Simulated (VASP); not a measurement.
Hf7GeO15 (a cell with a defect), 23 atoms in the cell. The cell holds a defect, 23 atoms: a = 7.471 Å, b = 6.784 Å, c = 7.336 Å, α = 63.75°, β = 65.72°, γ = 61.72°. 

```yaml
Program: VASP 6.6.1
Task: single point
Functional: PBE
Potentials_or_basis: VASP PAW PBE potentials, release 64 (Hf_pv, Ge_d, O)
Cutoff: 520 eV
k_mesh: 1 × 1 × 1, shifted
Occupations: fermi-dirac, width 0.01 eV
Spin: no spin polarisation
Dipole_correction: no
Further_INCAR_settings: ALGO = Normal; EDIFF = 1e-06; NBANDS = 104
```

Potentials or basis: VASP PAW PBE potentials, release 64 (Hf_pv, Ge_d, O).

The run is started by

```bash
$ cat potpaw_PBE.64/Hf_pv/POTCAR potpaw_PBE.64/Ge_d/POTCAR potpaw_PBE.64/O/POTCAR > POTCAR
$ mpirun -np 1 vasp_std > vasp.out
```

Hardware: 1 thread of Intel Xeon 8481C, on a shared host.

**Question.** Estimate the wall time of this run.

**Answer.** Run time: 2.1 min on 1 thread of Intel Xeon 8481C, with other jobs on the host, peak memory 0.42 GiB. Counts: scf iterations 16, k points 2.
